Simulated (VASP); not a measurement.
Here is a VASP 6.6.1 calculation.

Contents of POSCAR:

```
Hf7SnO15
1.0
   -0.8929106200      5.2124939800      5.2775973300
    4.2687115500      0.0000000000      5.2725637200
    5.1616221700      5.2124939800     -0.0050336100
Hf Sn O
7 1 15
Direct
    0.4322427100      0.2648661900      0.0202077000
    0.9504732300      0.7522029300      0.5100313300
    0.0046243500      0.7782731100      0.9455026500
    0.5092210800      0.2960780000      0.4399077100
    0.0503358500      0.2291239800      0.4842827800
    0.5431538800      0.7336446700      1.0031468600
    0.9770598500      0.2209372600      0.0495908400
    0.4924357800      0.7303840900      0.5659443100
    0.1288132600      0.8430638000      0.6101703600
    0.6379685800      0.3427746900      0.1074736200
    0.0828029200      0.4152837700      0.1339612400
    0.8195775800      0.5166448400      0.5484209000
    0.3407625600      0.6471141400      0.9377059100
    0.8496832700      0.1440572600      0.4095698500
    0.3812511000      0.1200144300      0.3554838200
    0.8742049800      0.5975154400      0.8555661400
    0.2937029500      0.0309639200      0.0505516700
    0.0542487200      0.1198223400      0.7975247300
    0.5457962500      0.6224745500      0.3039794200
    0.2024434200      0.4904925900      0.4420073800
    0.6885240000      0.9745446300      0.9516999200
    0.4549122700      0.3820906200      0.6994646100
    0.9381156800      0.8856913900      0.1967588800
```

Contents of INCAR.step1:

```
SYSTEM = Hf7SnO15
PREC = Accurate
ENCUT = 580
ISMEAR = -1
SIGMA = 0.01
LREAL = .False.
LASPH = .True.
NELM = 120
NBANDS = 104
GGA = PE
ALGO = Normal
EDIFF = 1E-5
LWAVE = .True.
LCHARG = .False.
GGA_COMPAT = .False.
```

The input INCAR.step2:

```
SYSTEM = Hf7SnO15
PREC = Accurate
ENCUT = 580
EDIFF = 1E-6
ISMEAR = -1
SIGMA = 0.01
LREAL = .False.
LASPH = .True.
NELM = 120
ALGO = Normal
ISIF = 2
LWAVE = .False.
LCHARG = .True.
METAGGA = R2SCAN
LMIXTAU = .True.
LELF = .True.
LVHAR = .True.
NBANDS = 104
ISTART = 1
GGA_COMPAT = .False.
```

Contents of KPOINTS:

```
Automatic mesh
0
Gamma
  1 1 1
  0.25 0.25 0.25
```

Potentials or basis: VASP PAW PBE potentials, release 64 (Hf_pv, Sn_d, O).

Launch:

```bash
$ cat potpaw_PBE.64/Hf_pv/POTCAR potpaw_PBE.64/Sn_d/POTCAR potpaw_PBE.64/O/POTCAR > POTCAR
$ cp INCAR.step1 INCAR
$ mpirun -np 1 vasp_std > vasp.out
$ cp INCAR.step2 INCAR
$ mpirun -np 1 vasp_std > vasp.out
```

**Question.** Predict the pressure.

**Answer.** -7.1 GPa.

**Question.** What does it give for the largest force?

**Answer.** 0.427 eV/Å.

**Question.** Estimate the band gap on the k mesh.

**Answer.** 2.24 eV.

Stress tensor (GPa, compression positive):
```
 -6.82  -3.14  -1.78
 -3.14  -4.13  -2.61
 -1.78  -2.61 -10.23
```

Caveat: the k points lie up to 0.55 Å⁻¹ apart; the PAW data sets were made with another functional, which shifts forces and pressure a little; spin-orbit coupling is left out, which moves the levels of the heavy elements.

Timing: the r2SCAN single point behind this (23 atoms in its input) took 8.5 min on one MPI rank of Intel Xeon 8481C. The host was shared with other jobs.
